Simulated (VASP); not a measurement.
Here is a VASP 6.6.1 calculation.

The input INCAR:

```
SYSTEM = Ni
PREC     = Accurate       ! precision mode
ENCUT    = 520            ! plane-wave cutoff, eV
EDIFF    = 1E-6           ! SCF threshold, eV
ISMEAR   = -1             ! smearing method
SIGMA    = 0.1            ! smearing width, eV
LREAL    = .FALSE.        ! projectors in reciprocal space
LASPH    = .TRUE.         ! aspherical terms in the spheres
NELM     = 100            ! most SCF steps
ALGO     = Normal         ! electronic algorithm
ISIF     = 2              ! what is computed and relaxed
LWAVE    = .FALSE.        ! write WAVECAR
LCHARG   = .FALSE.        ! write CHGCAR
GGA      = B5             ! functional
ALDAX    = 1.0          
AGGAX    = 1.0          
AGGAC    = 1.0          
ALDAC    = 0.0          
NBANDS   = 11             ! bands
```

The input KPOINTS:

```
regular mesh
0
G
  15 15 15
  0 0 0
```

POSCAR

```
Ni
1.0
    2.2681971081      0.0000000000      0.0000000000
    0.0000000000      2.2681971081      0.0000000000
    0.0000000000      0.0000000000      2.2681971081
Ni
1
Direct
    0.0000000000      0.0000000000      0.0000000000
```

Potentials or basis: VASP PAW PBE potentials, release 64 (Ni).

Run with:

```bash
$ cat potpaw_PBE.64/Ni/POTCAR > POTCAR
$ mpirun -np 1 vasp_std > vasp.out
```

Predict the pressure.

21.4 GPa.

Predict the band gap on the k mesh.

zero (band 5 reaches 9.72 eV, above the bottom of band 6 at 8.37 eV).

Caveat: the PAW data sets were made with another functional, which shifts forces and pressure a little; the run has no spin polarisation. Spin polarisation is off, so any magnetic state and its effect on volume and gap are missing.

Timing: the BLYP single point behind this took 13 s of wall time on one MPI rank of Intel Xeon 6975P-C. The host was shared with other jobs, which can slow a run.
